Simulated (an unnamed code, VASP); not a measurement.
**Two plane-wave programs on Ge5F**

```xyz
6
Lattice="0.0000 3.7582 3.7582 3.7582 0.0000 3.7582 3.7582 3.7582 0.0000" Properties=species:S:1:pos:R:3 pbc="T T T"
Ge    5.6372    5.6372    5.6372
Ge    4.6910    4.6910    2.8253
Ge    4.6910    2.8253    4.6910
Ge    2.8253    2.8253    2.8253
Ge    2.8253    4.6910    4.6910
F     0.0000    0.0000    0.0000
```

Change from the starting cell: species swapped into the ZrCu5 type (F-43m, No. 216).

Alike in both runs: task relaxation of cell and atoms; functional PBE; k mesh 4 × 4 × 4; occupations gaussian, width 0.1 eV; no spin polarisation.

|  | VASP | unnamed code |
| --- | --- | --- |
| version | VASP 6.6.1 | unnamed code |
| potentials or method | VASP PAW PBE potentials, release 64 (Ge_d, F) | scalar-relativistic, plane waves, PAW |
| plane-wave cutoff (eV) | 600 | 420 |
| valence electrons in the cell | 77 | 77 |

```tsv
	VASP	unnamed code	unnamed code less VASP
gap on the k mesh at the Fermi level, each at its own relaxed structure (eV)	none	none	-
relaxed volume (Å³/atom)	18.98	18.95	-0.025
relaxed length of the cell vector where the two differ most in proportion (Å)	5.440	5.438	-0.0024
```

A gap of «none» marks a metal or a gap that the smearing closes.

The k mesh is coarse, so the values compare programs but aren't converged.

How long it took:

- unnamed code: 11 s of wall time on 1 thread of an Intel Xeon Platinum 8488C (Sapphire Rapids), started by `dft run input.yaml --threads 1 --pin off --max-ram 2560MiB --backend cpu --events-out ev --progress --plain --runs-dir out`.

Each run was timed once on a shared host, so it is rough. The unnamed code's time covers its whole relaxation, of 4 steps. The unnamed code was a development build.
